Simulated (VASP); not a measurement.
A run of VASP 6.6.1:

File POSCAR:

```
Ga
1.0
    3.0245023745      0.0000000000      0.0000000000
   -1.5122511873      2.6192958901      0.0000000000
    0.0000000000      0.0000000000      9.4025814870
Ga
4
Direct
    0.0000000000      0.0000000000      1.0000000000
    0.0000000000      0.0000000000      0.5000000000
    0.3333333333      0.6666666667      0.2500000000
    0.6666666667      0.3333333333      0.7500000000
```

Contents of INCAR.step1:

```
PREC     = Accurate       # precision mode
ENCUT    = 520            # plane-wave cutoff, eV
ISMEAR   = -1             # smearing method
SIGMA    = 0.1            # smearing width, eV
LREAL    = F              # projectors in reciprocal space
LASPH    = T              # aspherical terms in the spheres
NELM     = 100            # most SCF steps
NBANDS   = 34             # bands
GGA      = PE             # functional
ALGO     = Normal         # electronic algorithm
EDIFF    = 1E-4           # SCF threshold, eV
LWAVE    = T              # write WAVECAR
LCHARG   = F              # write CHGCAR
```

INCAR.step2

```
PREC     = Accurate       # precision mode
ENCUT    = 520            # plane-wave cutoff, eV
EDIFF    = 1E-6           # SCF threshold, eV
ISMEAR   = -1             # smearing method
SIGMA    = 0.1            # smearing width, eV
LREAL    = F              # projectors in reciprocal space
LASPH    = T              # aspherical terms in the spheres
NELM     = 100            # most SCF steps
ALGO     = Normal         # electronic algorithm
ISIF     = 2              # what is computed and relaxed
LWAVE    = F              # write WAVECAR
LCHARG   = F              # write CHGCAR
METAGGA  = R2SCAN         # meta-GGA
LMIXTAU  = T            
NBANDS   = 34             # bands
ISTART   = 1
```

KPOINTS

```
Automatic mesh
0
Gamma
  14 14 4
```

Potentials or basis: VASP PAW PBE potentials, release 64 (Ga_d).

Command:

```bash
$ cat potpaw_PBE.64/Ga_d/POTCAR > POTCAR
$ cp INCAR.step1 INCAR
$ mpirun -np 1 vasp_std > vasp.out
$ cp INCAR.step2 INCAR
$ mpirun -np 1 vasp_std > vasp.out
```

Hardware: 1 thread of Intel(R) Xeon(R) 6975P-C (Granite Rapids), with other jobs on the host.

Problem. Estimate the wall time of this run.

Solution. Wall time 4.1 min on 1 thread of Intel(R) Xeon(R) 6975P-C (Granite Rapids) (shared host), peak memory 0.28 GiB. Counts: k points 72.
